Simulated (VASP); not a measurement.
Here is a VASP 6.6.1 calculation.

Contents of INCAR:

```
SYSTEM = CdGa2O2
ALGO = Normal
EDIFF = 1E-6
ENCUT = 520
GGA = PE
ISIF = 2
ISMEAR = 0
LASPH = .True.
LCHARG = .False.
LREAL = .False.
LWAVE = .False.
NBANDS = 33
NELM = 60
PREC = Accurate
SIGMA = 0.01
```

The input KPOINTS:

```
k-points
0
Gamma
  12 10 6
  0 0 0
```

The input POSCAR:

```
CdGa2O2
1.0
    3.2884588805     -0.0007217268      0.0083116178
    0.0007273851      4.0689056571      0.1342002107
    0.4528164163      1.7522168840      6.9021984855
Cd Ga O
1 2 2
Direct
    0.0000000000      0.0000000000      0.0000000000
    0.7667821024      0.8110709872      0.3735699505
    0.2332178976      0.1889290128      0.6264300495
    0.7524255274      0.2662456953      0.4668638541
    0.2475744726      0.7337543047      0.5331361459
```

Potentials or basis: VASP PAW PBE potentials, release 64 (Cd, Ga_d, O).

The run is started by

```bash
$ cat potpaw_PBE.64/Cd/POTCAR potpaw_PBE.64/Ga_d/POTCAR potpaw_PBE.64/O/POTCAR > POTCAR
$ mpirun -np 1 vasp_std > vasp.out
```

Task: Predict the largest force.

Result: 0.066 eV/Å.

Task: Predict the pressure.

Result: 0.4 GPa.

Stress tensor (GPa, compression positive):
```
 0.43  0.00 -0.05
 0.00  0.29  0.00
-0.05  0.00  0.34
```

Time and hardware: the PBE single point behind this (5 atoms in its input) needed 21 min of wall time on one MPI rank of AMD EPYC (Zen 3). The host was shared, so the time is rough.
